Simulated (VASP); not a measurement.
# CoO (rocksalt type) (Fm-3m) in VASP: a series of runs

CoO (rocksalt type) is run at these levels: PBE; tasks: single point, relaxation of cell and atoms.

All numbers are computed with VASP 6.6.1; they aren't measurements. Logs are shortened: lines on timing, memory, paths and dates and some standing lists are left out, and cuts for length are marked.

**1. The cell of the first run**

Symmetry: Fm-3m, No. 225, cubic system. Conventional cell: a = 4.303 Å, b = 4.303 Å, c = 4.303 Å, α = 90.00°, β = 90.00°, γ = 90.00°. Co (site symmetry m-3m) has 6 O at 2.15 Å within 2.8 Å. O (site symmetry m-3m) has 6 Co at 2.15 Å within 2.8 Å.

**2. Single point, PBE, collinear spin, ferromagnetic start (volume scaled by 1.04)**

The input, INCAR:

```
  PREC = Accurate
  ENCUT = 520
  EDIFF = 1E-6
  ISMEAR = -1
  SIGMA = 0.08
  LREAL = F
  LASPH = T
  NELM = 150
  ALGO = Normal
  ISIF = 2
  LWAVE = F
  LCHARG = F
  ISPIN = 2
  MAGMOM = 2 0
  LORBIT = 11
  LMAXMIX = 4
  GGA = PE
  NBANDS = 18
```

The input, KPOINTS:

```
regular mesh
0
Gamma
  13 13 13
```

The input, POSCAR:

```
CoO
1.0
    0.0000000000      2.1517249684      2.1517249684
    2.1517249684      0.0000000000      2.1517249684
    2.1517249684      2.1517249684      0.0000000000
Co O
1 1
Direct
    0.0000000000      0.0000000000      0.0000000000
    0.5000000000      0.5000000000      0.5000000000
```

Potentials or basis: VASP PAW PBE potentials, release 64 (Co, O).

Started as:

```bash
> cat potpaw_PBE.64/Co/POTCAR potpaw_PBE.64/O/POTCAR > POTCAR
> mpirun -np 1 vasp_std > vasp.out
```

OUTCAR:

```text
PREC = Accurate
   ENCUT = 520
   EDIFF = 1E-6
   ISMEAR = -1
   LREAL = F
   LASPH = T
   NELM = 150
   ISIF = 2
   ISPIN = 2
   LORBIT = 11
   GGA = PE

 ion  position               nearest neighbor table
   1  0.000  0.000  0.000-   2 2.15   2 2.15   2 2.15   2 2.15   2 2.15   2 2.15
   2  0.500  0.500  0.500-   1 2.15   1 2.15   1 2.15   1 2.15   1 2.15   1 2.15

  LATTYP: Found a face centered cubic cell.
 ALAT       =     4.3034499368

  Lattice vectors:

 A1 = (   0.0000000000,   2.1517249684,   2.1517249684)
 A2 = (   2.1517249684,   0.0000000000,   2.1517249684)
 A3 = (   2.1517249684,   2.1517249684,   0.0000000000)

Analysis of symmetry for initial positions (statically):
=====================================================================
 Subroutine PRICEL returns:
 Original cell was already a primitive cell.

 Routine SETGRP: Setting up the symmetry group for a
 face centered cubic supercell.

 Subroutine GETGRP returns: Found 48 space group operations
 (whereof 48 operations were pure point group operations)
 out of a pool of 48 trial point group operations.

The static configuration has the point symmetry O_h .

Analysis of symmetry for dynamics (positions and initial velocities):
=====================================================================
 Subroutine PRICEL returns:
 Original cell was already a primitive cell.

 Routine SETGRP: Setting up the symmetry group for a
 face centered cubic supercell.

 Subroutine GETGRP returns: Found 48 space group operations
 (whereof 48 operations were pure point group operations)
 out of a pool of 48 trial point group operations.

The dynamic configuration has the point symmetry O_h .

Analysis of structural, dynamic, and magnetic symmetry:
=====================================================================
 Subroutine PRICEL returns:
 Original cell was already a primitive cell.

 Routine SETGRP: Setting up the symmetry group for a
 face centered cubic supercell.

 Subroutine GETGRP returns: Found 48 space group operations
 (whereof 48 operations were pure point group operations)
 out of a pool of 48 trial point group operations.

The overall configuration has the point symmetry O_h .

 Subroutine INISYM returns: Found 48 space group operations
 (whereof 48 operations are pure point group operations),
 and found     1 'primitive' translations

----------------------------------------------------------------------------------------

                                     Primitive cell

  volume of cell :      19.9246

  direct lattice vectors                    reciprocal lattice vectors
     0.000000000  2.151724968  2.151724968    -0.232371705  0.232371705  0.232371705
     2.151724968  0.000000000  2.151724968     0.232371705 -0.232371705  0.232371705
     2.151724968  2.151724968  0.000000000     0.232371705  0.232371705 -0.232371705

  length of vectors
     3.042998633  3.042998633  3.042998633     0.402479600  0.402479600  0.402479600

  position of ions in fractional coordinates (direct lattice)
     0.000000000  0.000000000  0.000000000
     0.500000000  0.500000000  0.500000000

  ion indices of the primitive-cell ions
   primitive index   ion index
                 1           1
                 2           2

----------------------------------------------------------------------------------------

 KPOINTS: regular mesh

Automatic generation of k-mesh.
 Grid dimensions read from file:
 generate k-points for:   13   13   13

 Generating k-lattice:

  Cartesian coordinates                     Fractional coordinates (reciprocal lattice)
    -0.017874747  0.017874747  0.017874747     0.076923077  0.000000000  0.000000000
     0.017874747 -0.017874747  0.017874747     0.000000000  0.076923077  0.000000000
     0.017874747  0.017874747 -0.017874747     0.000000000  0.000000000  0.076923077

  Length of vectors
     0.030959969  0.030959969  0.030959969

  Shift w.r.t. Gamma in fractional coordinates (k-lattice)
     0.000000000  0.000000000  0.000000000

 Subroutine IBZKPT returns following result:
 ===========================================

 Found     84 irreducible k-points:

 Following reciprocal coordinates:
            Coordinates               Weight
  0.000000  0.000000  0.000000      1.000000
  0.076923  0.000000  0.000000      8.000000
  0.153846  0.000000  0.000000      8.000000
  0.230769  0.000000  0.000000      8.000000
  0.307692  0.000000  0.000000      8.000000
  0.384615  0.000000  0.000000      8.000000
[... 16 lines left out ...]
  0.384615  0.153846  0.000000     24.000000
  0.461538  0.153846  0.000000     24.000000
 [... further k-points ...]
   k-points           NKPTS =     84   k-points in BZ     NKDIM =     84   number of bands    NBANDS=     18
   number of dos      NEDOS =    301   number of ions     NIONS =      2
   total plane-waves  NPLWV =  13824
   dimension x,y,z NGX =    24 NGY =   24 NGZ =   24
   dimension x,y,z NGXF=    48 NGYF=   48 NGZF=   48
   ions per type =               1   1
   NGX,Y,Z   is equivalent  to a cutoff of  13.11, 13.11, 13.11 a.u.
   NGXF,Y,Z  is equivalent  to a cutoff of  26.22, 26.22, 26.22 a.u.
 SYSTEM =  unknown system
   PREC   = accura    normal or accurate (medium, high low for compatibility)
   ISTART =      0    job   : 0-new  1-cont  2-samecut
   ICHARG =      2    charge: 1-file 2-atom 10-const
   ISPIN  =      2    spin polarized calculation?
   LNONCOLLINEAR =      F non collinear calculations
   LSORBIT =      F    spin-orbit coupling
   LASPH  =      T    aspherical Exc in radial PAW
   ENCUT  =  520.0 eV  38.22 Ry    6.18 a.u.   5.66  5.66  5.66*2*pi/ulx,y,z
   NELM   =    150;   NELMIN=  2; NELMDL= -5     # of ELM steps
   EDIFF  = 0.1E-05   stopping-criterion for ELM
   LREAL  =      F    real-space projection
   EDIFFG = 0.1E-04   stopping-criterion for IOM
   NSW    =      0    number of steps for IOM
   IBRION =     -1    ionic relax: 0-MD 1-quasi-New 2-CG
   NFREE  =      0    steps in history (QN), initial steepest desc. (CG)
   ISIF   =      2    stress and relaxation
   ISYM   =      2    0-nonsym 1-usesym 2-fastsym
   POTIM  = 0.5000    time-step for ionic-motion
   TEBEG  =    0.0;   TEEND  =   0.0 temperature during run
   PSTRESS=    0.0 pullay stress
   NELECT =      15.0000    total number of electrons
   NUPDOWN=      -1.0000    fix difference up-down
   EMIN   =  10.00;   EMAX   =-10.00  energy-range for DOS
   EFERMI =   0.00;   METHOD = LEGACY
   ISMEAR =    -1;   SIGMA  =   0.08  broadening in eV -4-tet -1-fermi 0-gaus
   EFERMI_NEDOS =   21; number of points for ismear=-14 and -15
   IALGO  =     38    algorithm
   IMIX   =      4    mixing-type and parameters
     AMIX     =   0.40;   BMIX     =  1.00
     AMIX_MAG =   1.60;   BMIX_MAG =  1.00
  volume/ion in A,a.u.               =       9.96        67.23
  Fermi-wavevector in a.u.,A,eV,Ry     =   1.489276  2.814323 30.176942  2.217943
  Thomas-Fermi vector in A             =   2.602205
   LORBIT       =     11    0 simple, 1 ext, 2 COOP (PROOUT), +10 PAW based schemes
   GGA     = PE    functional components
   LHFCALC =     F    Hartree Fock is set to
   AEXX    =    0.0000 exact exchange contribution
   IVDW    =     0    specifies the selected vdW correction
   LEPSILON=     F    determine dielectric tensor
   LRPA    =     F    only Hartree local field effects (RPA)
 spin polarized calculation
  energy-cutoff  :      520.00
  volume of cell :       19.92
 maximum number of plane-waves:       550
   NGX = 11   NGY = 11   NGZ = 11

 number of electron      15.0000005 magnetization       2.9249010

 Free energy of the ion-electron system (eV)
  ---------------------------------------------------
  ext. energy  EPLUGINS =         0.00000000
  ---------------------------------------------------
  free energy    TOTEN  =       -13.07304200 eV

  energy without entropy =      -12.99078395  energy(sigma->0) =      -13.03191298

 E-fermi :   7.4714     XC(G=0): -12.2336

 val. band max:        7.4713076908   @ k =  -0.3846   0.0769   0.0000
 cond. band min:       7.4757588430   @ k =  -0.3846   0.3846   0.0000
 fundamental gap:      0.0044511522
 Fermi energy:         7.4714426222

 spin component 1

 k-point     1 :       0.0000    0.0000    0.0000
  band No.  band energies     occupation
      1     -12.4317      1.00000
      2       4.2408      1.00000
      3       4.2408      1.00000
      4       4.4644      1.00000
      5       4.4644      1.00000
      6       4.4644      1.00000
[... 10 lines left out ...]
     17      28.4170      0.00000
     18      32.0357      0.00000
[... 463 lines left out ...]
 k-point    24 :       0.4615    0.1538    0.0000
  band No.  band energies     occupation
      1     -11.3321      1.00000
      2       0.1985      1.00000
      3       1.7101      1.00000
      4       2.0065      1.00000
      5       4.8348      1.00000
      6       5.1566      1.00000
[... 10 lines left out ...]
     17      33.8515      0.00000
     18      35.4540      0.00000

 [... further k-points ...]

 spin component 2

 k-point     1 :       0.0000    0.0000    0.0000
  band No.  band energies     occupation
      1     -11.9286      1.00000
      2       5.0544      1.00000
      3       5.0544      1.00000
      4       5.0544      1.00000
      5       6.4448      1.00000
      6       6.4448      1.00000
[... 10 lines left out ...]
     17      29.3751      0.00000
     18      32.8430      0.00000
[... 463 lines left out ...]
 k-point    24 :       0.4615    0.1538    0.0000
  band No.  band energies     occupation
      1     -10.7864      1.00000
      2       0.7711      1.00000
      3       2.9001      1.00000
      4       3.2947      1.00000
      5       6.9176      0.99902
      6       7.4277      0.63330
[... 10 lines left out ...]
     17      34.2153      0.00000
     18      35.9273      0.00000

 [... further k-points ...]

------------------------ aborting loop because EDIFF is reached ----------------------------------------

  FORCE on cell =-STRESS in cart. coord.  units (eV):
  Direction    XX          YY          ZZ          XY          YZ          ZX
  --------------------------------------------------------------------------------------
  -------------------------------------------------------------------------------------
  Total       -0.8252491     -0.8252491     -0.8252491      0.0000000      0.0000000      0.0000000
  in kB      -66.3598452    -66.3598452    -66.3598452      0.0000000      0.0000000      0.0000000
  external PRESSURE =     -66.3598452 kB  Pullay stress =       0.0000000 kB

 VOLUME and BASIS-vectors are now :
 -----------------------------------------------------------------------------
  energy-cutoff  :      520.00
  volume of cell :       19.92
      direct lattice vectors                 reciprocal lattice vectors
     0.000000000  2.151724968  2.151724968    -0.232371705  0.232371705  0.232371705
     2.151724968  0.000000000  2.151724968     0.232371705 -0.232371705  0.232371705
     2.151724968  2.151724968  0.000000000     0.232371705  0.232371705 -0.232371705

 POSITION                                       TOTAL-FORCE (eV/Angst)
 -----------------------------------------------------------------------------------
      0.00000      0.00000      0.00000         0.000000      0.000000      0.000000
      2.15172      2.15172      2.15172         0.000000     -0.000000      0.000000
 -----------------------------------------------------------------------------------
    total drift:                                0.000000     -0.000000     -0.000000

  FREE ENERGIE OF THE ION-ELECTRON SYSTEM (eV)
  ---------------------------------------------------
  free  energy   TOTEN  =       -13.0730420000 eV

  energy  without entropy=      -12.9907839543  energy(sigma->0) =      -13.03191298

 total charge

# of ion       s       p       d       tot
------------------------------------------
    1        0.286   0.336   7.122   7.744
    2        1.556   3.409   0.000   4.965
--------------------------------------------------
tot          1.842   3.745   7.122  12.709

 magnetization (x)

# of ion       s       p       d       tot
------------------------------------------
    1        0.020   0.017   2.536   2.573
    2        0.028   0.271   0.000   0.298
--------------------------------------------------
tot          0.048   0.287   2.536   2.871
```

Wall time 34 s (1 thread of Intel Xeon 6975P-C (Granite Rapids), shared host); peak memory 0.18 GiB.

What came out:

```
Free energy                                           : -13.0730 eV
Pressure                                              : -6.6 GPa
Net moment                                            : 2.92 μB per cell
Site moments                                          : Co +2.57; O +0.30 μB
Valence electrons inside the program's atomic spheres : Co 7.74; O 4.96
```

Caveat: a cell with one magnetic atom can't hold antiferromagnetic order, which such compounds often take; semilocal functionals often make such compounds metallic where correlation or magnetic order opens a gap, which also shifts bond lengths.

[end of part 1 of 2]
